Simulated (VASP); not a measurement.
# Sn3P4 (C2) in VASP: single point with PBE

Aim: the single point of Sn3P4 with PBE.

Everything below comes from runs of VASP 6.6.1. Logs are shortened: lines on timing, memory, paths and dates and some standing lists are left out, and cuts for length are marked.

### 1 The cell of the first run

The structure is monoclinic, space group C2 (No. 5). The conventional cell has a = 7.036 Å, b = 5.117 Å, c = 10.880 Å, α = 90.00°, β = 104.73°, γ = 90.00°. Sn (site symmetry 2) has 4 P at 2.65 to 2.70 Å within 3.5 Å. Within 3.6 Å of Sn (site symmetry 1) lie 4 P at 2.69 to 2.80 Å and 1 Sn at 3.47 Å. P (site symmetry 1) has 1 P at 2.18 Å and 3 Sn at 2.65 to 2.76 Å within 2.9 Å. P (site symmetry 1) has 1 P at 2.18 Å and 3 Sn at 2.69 to 2.80 Å within 2.9 Å.

### 2 Single point, PBE

INCAR reads:

```
SYSTEM = Sn3P4
PREC = Accurate
ENCUT = 500
EDIFF = 1E-6
ISMEAR = 0
SIGMA = 0.1
LREAL = .FALSE.
LASPH = .TRUE.
NELM = 120
ALGO = Normal
ISIF = 2
LWAVE = .FALSE.
LCHARG = .FALSE.
GGA = PE
NBANDS = 40
GGA_COMPAT = .FALSE.
```

KPOINTS reads:

```
Automatic mesh
0
G
  4 4 2
  0 0 0
```

POSCAR reads:

```
Sn3P4
1.0
    3.5182380700     -2.5582549600      0.0000000000
    3.5182380700      2.5582549600      0.0000000000
   -2.7659909700      0.0000000000     10.5224866900
Sn P
3 4
Direct
    0.0483020000      0.9516980000      0.0000000000
    0.2127490000      0.1991730000      0.6280530100
    0.8008270000      0.7872510000      0.3719469900
    0.0375080000      0.5224530100      0.1455630100
    0.4019520000      0.3943850100      0.3109020000
    0.6056149900      0.5980480000      0.6890980000
    0.4775469900      0.9624920000      0.8544369900
```

Potentials or basis: VASP PAW PBE potentials, release 64 (Sn_d, P).

Started as:

```
$ cat potpaw_PBE.64/Sn_d/POTCAR potpaw_PBE.64/P/POTCAR > POTCAR
$ mpirun -np 1 vasp_std > vasp.out
```

OUTCAR:

```text
SYSTEM = Sn3P4
   PREC = Accurate
   ENCUT = 500
   EDIFF = 1E-6
   ISMEAR = 0
   LREAL = .FALSE.
   LASPH = .TRUE.
   NELM = 120
   ISIF = 2
   GGA = PE

 ion  position               nearest neighbor table
   1  0.048  0.952  0.000-   4 2.65   7 2.65   4 2.70   7 2.70
   2  0.213  0.199  0.628-   6 2.69   7 2.76   6 2.77   6 2.80   3 3.47
   3  0.801  0.787  0.372-   5 2.69   4 2.76   5 2.77   5 2.80   2 3.47
   4  0.038  0.522  0.146-   5 2.18   1 2.65   1 2.70   3 2.76
   5  0.402  0.394  0.311-   4 2.18   3 2.69   3 2.77   3 2.80
   6  0.606  0.598  0.689-   7 2.18   2 2.69   2 2.77   2 2.80
   7  0.478  0.962  0.854-   6 2.18   1 2.65   1 2.70   2 2.76

  LATTYP: Found a base centered monoclinic cell.
 ALAT       =     7.0364761400
 B/A-ratio  =     0.7271409464
 C/A-ratio  =     1.5462221866
 COS(beta)  =    -0.2542281505

  Lattice vectors:

 A1 = (   3.5182380700,  -2.5582549600,   0.0000000000)
 A2 = (   3.5182380700,   2.5582549600,   0.0000000000)
 A3 = (  -2.7659909700,   0.0000000000,  10.5224866900)

Analysis of symmetry for initial positions (statically):
=====================================================================
 Subroutine PRICEL returns:
 Original cell was already a primitive cell.

 Routine SETGRP: Setting up the symmetry group for a
 base centered monoclinic supercell.

 Subroutine GETGRP returns: Found  2 space group operations
 (whereof  2 operations were pure point group operations)
 out of a pool of  4 trial point group operations.

The static configuration has the point symmetry C_2 .

Analysis of symmetry for dynamics (positions and initial velocities):
=====================================================================
 Subroutine PRICEL returns:
 Original cell was already a primitive cell.

 Routine SETGRP: Setting up the symmetry group for a
 base centered monoclinic supercell.

 Subroutine GETGRP returns: Found  2 space group operations
 (whereof  2 operations were pure point group operations)
 out of a pool of  4 trial point group operations.

The dynamic configuration has the point symmetry C_2 .

 Subroutine INISYM returns: Found  2 space group operations
 (whereof  2 operations are pure point group operations),
 and found     1 'primitive' translations

----------------------------------------------------------------------------------------

                                     Primitive cell

  volume of cell :     189.4163

  direct lattice vectors                    reciprocal lattice vectors
     3.518238070 -2.558254960  0.000000000     0.142116591 -0.195445727  0.037357444
     3.518238070  2.558254960  0.000000000     0.142116591  0.195445727  0.037357444
    -2.765990970  0.000000000 10.522486690     0.000000000  0.000000000  0.095034570

  length of vectors
     4.350019259  4.350019259 10.879955523     0.244523488  0.244523488  0.095034570

  position of ions in fractional coordinates (direct lattice)
     0.048302000  0.951698000  0.000000000
     0.212749000  0.199173000  0.628053010
     0.800827000  0.787251000  0.371946990
     0.037508000  0.522453010  0.145563010
     0.401952000  0.394385010  0.310902000
     0.605614990  0.598048000  0.689098000
     0.477546990  0.962492000  0.854436990

  ion indices of the primitive-cell ions
   primitive index   ion index
                 1           1
                 2           2
                 3           3
                 4           4
                 5           5
                 6           6
                 7           7

----------------------------------------------------------------------------------------

 KPOINTS: Automatic mesh

Automatic generation of k-mesh.
 Grid dimensions read from file:
 generate k-points for:    4    4    2

 Generating k-lattice:

  Cartesian coordinates                     Fractional coordinates (reciprocal lattice)
     0.035529148 -0.048861432  0.009339361     0.250000000  0.000000000  0.000000000
     0.035529148  0.048861432  0.009339361     0.000000000  0.250000000  0.000000000
     0.000000000  0.000000000  0.047517285     0.000000000  0.000000000  0.500000000

  Length of vectors
     0.061130872  0.061130872  0.047517285

  Shift w.r.t. Gamma in fractional coordinates (k-lattice)
     0.000000000  0.000000000  0.000000000

 Subroutine IBZKPT returns following result:
 ===========================================

 Found     14 irreducible k-points:

 Following reciprocal coordinates:
            Coordinates               Weight
  0.000000  0.000000  0.000000      1.000000
  0.250000 -0.000000  0.000000      4.000000
  0.500000 -0.000000  0.000000      2.000000
  0.250000  0.250000  0.000000      2.000000
  0.500000  0.250000  0.000000      4.000000
 -0.250000  0.250000  0.000000      2.000000
  0.500000  0.500000  0.000000      1.000000
  0.000000  0.000000  0.500000      1.000000
  0.250000 -0.000000  0.500000      4.000000
  0.500000 -0.000000  0.500000      2.000000
  0.250000  0.250000  0.500000      2.000000
  0.500000  0.250000  0.500000      4.000000
 -0.250000  0.250000  0.500000      2.000000
  0.500000  0.500000  0.500000      1.000000
   k-points           NKPTS =     14   k-points in BZ     NKDIM =     14   number of bands    NBANDS=     40
   number of dos      NEDOS =    301   number of ions     NIONS =      7
   total plane-waves  NPLWV =  81920
   dimension x,y,z NGX =    32 NGY =   32 NGZ =   80
   dimension x,y,z NGXF=    64 NGYF=   64 NGZF=  160
   ions per type =               3   4
   NGX,Y,Z   is equivalent  to a cutoff of  12.23, 12.23, 12.22 a.u.
   NGXF,Y,Z  is equivalent  to a cutoff of  24.46, 24.46, 24.45 a.u.
 SYSTEM =  Sn3P4
   PREC   = accura    normal or accurate (medium, high low for compatibility)
   ISTART =      0    job   : 0-new  1-cont  2-samecut
   ICHARG =      2    charge: 1-file 2-atom 10-const
   ISPIN  =      1    spin polarized calculation?
   LNONCOLLINEAR =      F non collinear calculations
   LSORBIT =      F    spin-orbit coupling
   LASPH  =      T    aspherical Exc in radial PAW
   ENCUT  =  500.0 eV  36.75 Ry    6.06 a.u.   7.93  7.93 19.84*2*pi/ulx,y,z
   NELM   =    120;   NELMIN=  2; NELMDL= -5     # of ELM steps
   EDIFF  = 0.1E-05   stopping-criterion for ELM
   LREAL  =      F    real-space projection
   EDIFFG = 0.1E-04   stopping-criterion for IOM
   NSW    =      0    number of steps for IOM
   IBRION =     -1    ionic relax: 0-MD 1-quasi-New 2-CG
   NFREE  =      0    steps in history (QN), initial steepest desc. (CG)
   ISIF   =      2    stress and relaxation
   ISYM   =      2    0-nonsym 1-usesym 2-fastsym
   POTIM  = 0.5000    time-step for ionic-motion
   TEBEG  =    0.0;   TEEND  =   0.0 temperature during run
   PSTRESS=    0.0 pullay stress
   NELECT =      62.0000    total number of electrons
   NUPDOWN=      -1.0000    fix difference up-down
   EMIN   =  10.00;   EMAX   =-10.00  energy-range for DOS
   EFERMI =   0.00;   METHOD = LEGACY
   ISMEAR =     0;   SIGMA  =   0.10  broadening in eV -4-tet -1-fermi 0-gaus
   EFERMI_NEDOS =   21; number of points for ismear=-14 and -15
   IALGO  =     38    algorithm
   IMIX   =      4    mixing-type and parameters
     AMIX     =   0.40;   BMIX     =  1.00
     AMIX_MAG =   1.60;   BMIX_MAG =  1.00
  volume/ion in A,a.u.               =      27.06       182.61
  Fermi-wavevector in a.u.,A,eV,Ry     =   1.128235  2.132055 17.319051  1.272914
  Thomas-Fermi vector in A             =   2.264924
   LORBIT       =      0    0 simple, 1 ext, 2 COOP (PROOUT), +10 PAW based schemes
   GGA     = PE    functional components
   LHFCALC =     F    Hartree Fock is set to
   AEXX    =    0.0000 exact exchange contribution
   IVDW    =     0    specifies the selected vdW correction
   LEPSILON=     F    determine dielectric tensor
   LRPA    =     F    only Hartree local field effects (RPA)
 non-spin polarized calculation
 Gauss-broadening in eV      SIGMA  =   0.10
  energy-cutoff  :      500.00
  volume of cell :      189.42
 maximum number of plane-waves:      4854
   NGX = 15   NGY = 15   NGZ = 39

 number of electron      61.9999999 magnetization

 Free energy of the ion-electron system (eV)
  ---------------------------------------------------
  ext. energy  EPLUGINS =         0.00000000
  ---------------------------------------------------
  free energy    TOTEN  =       -32.00270066 eV

  energy without entropy =      -31.99157213  energy(sigma->0) =      -31.99713640

 E-fermi :   5.2131     XC(G=0):  -9.1124

 val. band max:        5.1718163366   @ k =  -0.2500   0.2500   0.5000
 cond. band min:       5.2310674728   @ k =   0.0000   0.0000   0.5000
 fundamental gap:      0.0592511361
 Fermi energy:         5.2130586376

 k-point     1 :       0.0000    0.0000    0.0000
  band No.  band energies     occupation
      1     -16.4721      2.00000
      2     -16.4620      2.00000
      3     -16.4523      2.00000
      4     -16.4454      2.00000
      5     -16.4271      2.00000
      6     -16.2054      2.00000
[... 32 lines left out ...]
     39       8.7580      0.00000
     40       9.0581      0.00000

 k-point     2 :       0.2500   -0.0000    0.0000
  band No.  band energies     occupation
      1     -16.4714      2.00000
      2     -16.4636      2.00000
      3     -16.4510      2.00000
      4     -16.4440      2.00000
      5     -16.4261      2.00000
      6     -16.2035      2.00000
[... 32 lines left out ...]
     39       8.8166      0.00000
     40       9.1170      0.00000

 k-point     3 :       0.5000   -0.0000    0.0000
  band No.  band energies     occupation
      1     -16.4731      2.00000
      2     -16.4636      2.00000
      3     -16.4500      2.00000
      4     -16.4428      2.00000
      5     -16.4239      2.00000
      6     -16.2031      2.00000
[... 423 lines left out ...]
  band No.  band energies     occupation
      1     -16.4689      2.00000
      2     -16.4679      2.00000
      3     -16.4474      2.00000
      4     -16.4434      2.00000
      5     -16.4259      2.00000
      6     -16.1979      2.00000
[... 32 lines left out ...]
     39       9.1179      0.00000
     40       9.4468      0.00000

 k-point    14 :       0.5000    0.5000    0.5000
  band No.  band energies     occupation
      1     -16.4740      2.00000
      2     -16.4676      2.00000
      3     -16.4445      2.00000
      4     -16.4383      2.00000
      5     -16.4243      2.00000
      6     -16.2014      2.00000
[... 32 lines left out ...]
     39       9.2376      0.00000
     40      10.3052      0.00000

------------------------ aborting loop because EDIFF is reached ----------------------------------------

  FORCE on cell =-STRESS in cart. coord.  units (eV):
  Direction    XX          YY          ZZ          XY          YZ          ZX
  --------------------------------------------------------------------------------------
  -------------------------------------------------------------------------------------
  Total       -0.1512988      0.5812015     -0.9419929      0.0000000      0.0000000     -0.0710981
  in kB       -1.2797604      4.9160908     -7.9678436      0.0000000      0.0000000     -0.6013827
  external PRESSURE =      -1.4438377 kB  Pullay stress =       0.0000000 kB

 VOLUME and BASIS-vectors are now :
 -----------------------------------------------------------------------------
  energy-cutoff  :      500.00
  volume of cell :      189.42
      direct lattice vectors                 reciprocal lattice vectors
     3.518238070 -2.558254960  0.000000000     0.142116591 -0.195445727  0.037357444
     3.518238070  2.558254960  0.000000000     0.142116591  0.195445727  0.037357444
    -2.765990970  0.000000000 10.522486690     0.000000000  0.000000000  0.095034570

 POSITION                                       TOTAL-FORCE (eV/Angst)
 -----------------------------------------------------------------------------------
      3.51824      2.31112      0.00000        -0.000000     -0.155752      0.000000
     -0.28795     -0.03473      6.60868         0.058914      0.022431      0.082216
      4.55843     -0.03473      3.91381        -0.058914      0.022431     -0.082216
      1.56745      1.24061      1.53168        -0.096221      0.041071      0.020563
      1.94175     -0.01936      3.27146        -0.089238      0.014374      0.017030
      2.32873     -0.01936      7.25102         0.089238      0.014374     -0.017030
      2.70303      1.24061      8.99080         0.096221      0.041071     -0.020563
 -----------------------------------------------------------------------------------
    total drift:                                0.000000     -0.000263     -0.000000

  FREE ENERGIE OF THE ION-ELECTRON SYSTEM (eV)
  ---------------------------------------------------
  free  energy   TOTEN  =       -32.0027006644 eV

  energy  without entropy=      -31.9915721322  energy(sigma->0) =      -31.99713640
```

It took 66 s on 1 thread of Intel Xeon 8481C, shared host; peak memory 0.3 GiB.

What came out:

- Free energy: -32.0027 eV
- Pressure: -0.1 GPa
- Largest force: 0.156 eV/Å
- Band gap on the k mesh: zero (bands 31 and 32 overlap by 1.45 eV)

Forces in eV/Å, atoms in the order of the input:
```
Sn   0.000 -0.156  0.000
Sn   0.059  0.022  0.082
Sn  -0.059  0.022 -0.082
P   -0.096  0.041  0.021
P   -0.089  0.014  0.017
P    0.089  0.014 -0.017
P    0.096  0.041 -0.021
```

Stress tensor (GPa, compression positive):
```
-0.13  0.00 -0.06
 0.00  0.49  0.00
-0.06  0.00 -0.80
```

Caveat: the k points lie up to 0.38 Å⁻¹ apart, too coarse for converged energies and pressures of a metal; spin-orbit coupling is left out, which moves the levels of the heavy elements.

The gap in the log of VASP goes by the Fermi energy; the results here count the filled bands.